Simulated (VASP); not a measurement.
# Pt (Im-3m) in VASP: further runs, part 2 of 2

VASP 6.6.1. Earlier steps stand in the parts before.

**3. Single point, PBE (17.75 Å³/atom)**

This run uses another cell than the first one, of 17.75 Å³/atom.

INCAR reads:

```
SYSTEM = Pt
ALGO = Normal
EDIFF = 1E-6
ENCUT = 500
GGA = PE
GGA_COMPAT = .False.
ISIF = 2
ISMEAR = -1
LASPH = .True.
LCHARG = .False.
LREAL = .False.
LWAVE = .False.
NBANDS = 11
NELM = 120
PREC = Accurate
SIGMA = 0.1
```

KPOINTS reads:

```
k-points
0
Gamma
  16 16 16
  0 0 0
```

POSCAR reads:

```
Pt
1.0
   -1.6434070033      1.6434070033      1.6434070033
    1.6434070033     -1.6434070033      1.6434070033
    1.6434070033      1.6434070033     -1.6434070033
Pt
1
Direct
    0.0000000000      0.0000000000      0.0000000000
```

Potentials or basis: VASP PAW PBE potentials, release 64 (Pt).

Command:

```console
$ cat potpaw_PBE.64/Pt/POTCAR > POTCAR
$ mpirun -np 1 vasp_std > vasp.out
```

OUTCAR:

```text
SYSTEM = Pt
   EDIFF = 1E-6
   ENCUT = 500
   GGA = PE
   ISIF = 2
   ISMEAR = -1
   LASPH = .True.
   LREAL = .False.
   NELM = 120
   PREC = Accurate

 ion  position               nearest neighbor table
   1  0.000  0.000  0.000-

  LATTYP: Found a body centered cubic cell.
 ALAT       =     3.2868140066

  Lattice vectors:

 A1 = (  -1.6434070033,   1.6434070033,   1.6434070033)
 A2 = (   1.6434070033,  -1.6434070033,   1.6434070033)
 A3 = (   1.6434070033,   1.6434070033,  -1.6434070033)

Analysis of symmetry for initial positions (statically):
=====================================================================
 Subroutine PRICEL returns:
 Original cell was already a primitive cell.

 Routine SETGRP: Setting up the symmetry group for a
 body centered cubic supercell.

 Subroutine GETGRP returns: Found 48 space group operations
 (whereof 48 operations were pure point group operations)
 out of a pool of 48 trial point group operations.

The static configuration has the point symmetry O_h .

[... 166 lines left out ...]

 k-point     1 :       0.0000    0.0000    0.0000
  band No.  band energies     occupation
      1      -0.0988      2.00000
      2       5.3530      2.00000
      3       5.3530      2.00000
      4       5.3530      2.00000
      5       7.4334      1.99956
      6       7.4334      1.99956
      7      25.3141      0.00000
      8      25.3141      0.00000
      9      25.3141      0.00000
     10      33.4975      0.00000
     11      33.4976      0.00000
[... 309 lines left out ...]
 k-point    24 :       0.2500    0.1875    0.0000
  band No.  band energies     occupation
      1       3.2850      2.00000
      2       4.5993      2.00000
      3       5.2006      2.00000
      4       7.0560      1.99999
      5       7.7081      1.99316
      6       9.4189      0.00002
      7      17.6940      0.00000
      8      20.6929      0.00000
      9      23.9055      0.00000
     10      28.4806      0.00000
     11      32.0584      0.00000

 [... further k-points ...]

------------------------ aborting loop because EDIFF is reached ----------------------------------------

  FORCE on cell =-STRESS in cart. coord.  units (eV):
  Direction    XX          YY          ZZ          XY          YZ          ZX
  --------------------------------------------------------------------------------------
  -------------------------------------------------------------------------------------
  Total       -2.2022503     -2.2022503     -2.2022503     -0.0000000     -0.0000000      0.0000000
  in kB     -198.7384407   -198.7384407   -198.7384407     -0.0000000     -0.0000000      0.0000000
  external PRESSURE =    -198.7384407 kB  Pullay stress =       0.0000000 kB

 VOLUME and BASIS-vectors are now :
 -----------------------------------------------------------------------------
  energy-cutoff  :      500.00
  volume of cell :       17.75
      direct lattice vectors                 reciprocal lattice vectors
    -1.643407003  1.643407003  1.643407003     0.000000000  0.304245996  0.304245996
     1.643407003 -1.643407003  1.643407003     0.304245996  0.000000000  0.304245996
     1.643407003  1.643407003 -1.643407003     0.304245996  0.304245996  0.000000000

 POSITION                                       TOTAL-FORCE (eV/Angst)
 -----------------------------------------------------------------------------------
      0.00000      0.00000      0.00000         0.000000     -0.000000      0.000000
 -----------------------------------------------------------------------------------
    total drift:                               -0.000000      0.000000     -0.000000

  FREE ENERGIE OF THE ION-ELECTRON SYSTEM (eV)
  ---------------------------------------------------
  free  energy   TOTEN  =        -5.8797688311 eV

  energy  without entropy=       -5.8335608857  energy(sigma->0) =       -5.85666486
```

OSZICAR:

```text
N       E                     dE             d eps       ncg     rms          rms(c)
DAV:   1     0.377827622304E+02    0.37783E+02   -0.50682E+03  3302   0.798E+02
DAV:   2    -0.564796866026E+01   -0.43431E+02   -0.41249E+02  3622   0.167E+02
DAV:   3    -0.623972805687E+01   -0.59176E+00   -0.58985E+00  3682   0.184E+01
DAV:   4    -0.624223048091E+01   -0.25024E-02   -0.25023E-02  3672   0.143E+00
DAV:   5    -0.624225342432E+01   -0.22943E-04   -0.22943E-04  3769   0.130E-01    0.783E+00
DAV:   6    -0.590055022666E+01    0.34170E+00   -0.99386E-01  3373   0.739E+00    0.420E+00
DAV:   7    -0.588166623608E+01    0.18884E-01   -0.71241E-02  3634   0.196E+00    0.215E+00
DAV:   8    -0.587986645900E+01    0.17998E-02   -0.21640E-03  3435   0.377E-01    0.386E-01
DAV:   9    -0.587976776518E+01    0.98694E-04   -0.52334E-05  3612   0.615E-02    0.487E-02
DAV:  10    -0.587976902636E+01   -0.12612E-05   -0.23367E-06  3695   0.140E-02    0.606E-03
DAV:  11    -0.587976883107E+01    0.19529E-06   -0.33761E-08  2096   0.160E-03
   1 F= -.58797688E+01 E0= -.58566649E+01  d E =-.462079E-01
```

Run time: 21 s. Hardware: 1 thread of Intel Xeon 8481C, shared host; peak memory 0.16 GiB.

Results:

- Free energy: -5.8798 eV
- Pressure: -19.9 GPa
- Band gap on the k mesh: zero (bands 5 and 6 overlap by 1.74 eV)

Caveat: the cell stands under tension; spin-orbit coupling is left out, which moves the levels of the heavy elements.

**4. Single point, PBE**

This run uses another cell than the first one, of 15.85 Å³/atom.

INCAR reads:

```
PREC     = Accurate       # precision mode
ENCUT    = 500            # plane-wave cutoff, eV
EDIFF    = 1E-6           # SCF threshold, eV
ISMEAR   = -1             # smearing method
SIGMA    = 0.1            # smearing width, eV
LREAL    = F              # projectors in reciprocal space
LASPH    = T              # aspherical terms in the spheres
NELM     = 120            # most SCF steps
ALGO     = Normal         # electronic algorithm
ISIF     = 2              # what is computed and relaxed
LWAVE    = F              # write WAVECAR
LCHARG   = F              # write CHGCAR
GGA      = PE             # functional
NBANDS   = 11             # bands
GGA_COMPAT= F
```

KPOINTS reads:

```
Automatic mesh
0
Gamma
  23 23 23
```

POSCAR reads:

```
Pt
1.0
   -1.5824832643      1.5824832643      1.5824832643
    1.5824832643     -1.5824832643      1.5824832643
    1.5824832643      1.5824832643     -1.5824832643
Pt
1
Direct
    0.0000000000      0.0000000000      0.0000000000
```

Command:

```console
$ cat potpaw_PBE.64/Pt/POTCAR > POTCAR
$ mpirun -np 1 vasp_std > vasp.out
```

Wall time 31 s (1 thread of Intel Xeon (Emerald Rapids), shared host); peak memory 0.18 GiB.

Results (log left out):

- Free energy: -6.0205 eV
- Pressure: -0.6 GPa
- Band gap on the k mesh: zero (bands 5 and 6 overlap by 2.11 eV)

Levels at points of the mesh, in eV from the Fermi level:
| k point | band 2 | band 3 | band 4 | band 5 | band 6 | band 7 | band 8 | band 9 |
| --- | --- | --- | --- | --- | --- | --- | --- | --- |
| (0.00, 0.00, 0.00) | -3.47 | -3.47 | -3.47 | -1.00 | -1.00 | 17.09 | 17.09 | 17.09 |

Caveat: spin-orbit coupling is left out, which moves the levels of the heavy elements.

**5. Overview**

| cell | k mesh | gap on the mesh (eV) | pressure (GPa) |
| --- | --- | --- | --- |
| a = 2.627 Å, angles 109.5°, 1 atom | 16 × 16 × 16 | none | 42.2 |
| a = 2.846 Å, angles 109.5°, 1 atom | 16 × 16 × 16 | none | -19.9 |
| a = 2.741 Å, angles 109.5°, 1 atom | 23 × 23 × 23 | none | -0.6 |

Alike in all rows: task single point; level PBE; potentials or basis VASP PAW PBE potentials, release 64 (Pt); no spin polarisation; cutoff (eV) 500; smearing fermi-dirac 0.1 eV.

Caveats: spin-orbit coupling is left out, which moves the levels of the heavy elements; the cell stands under pressure (at least some runs); the cell stands under tension (at least some runs).

Total energies depend on the potentials used, so only differences within one code and one set of settings carry meaning.
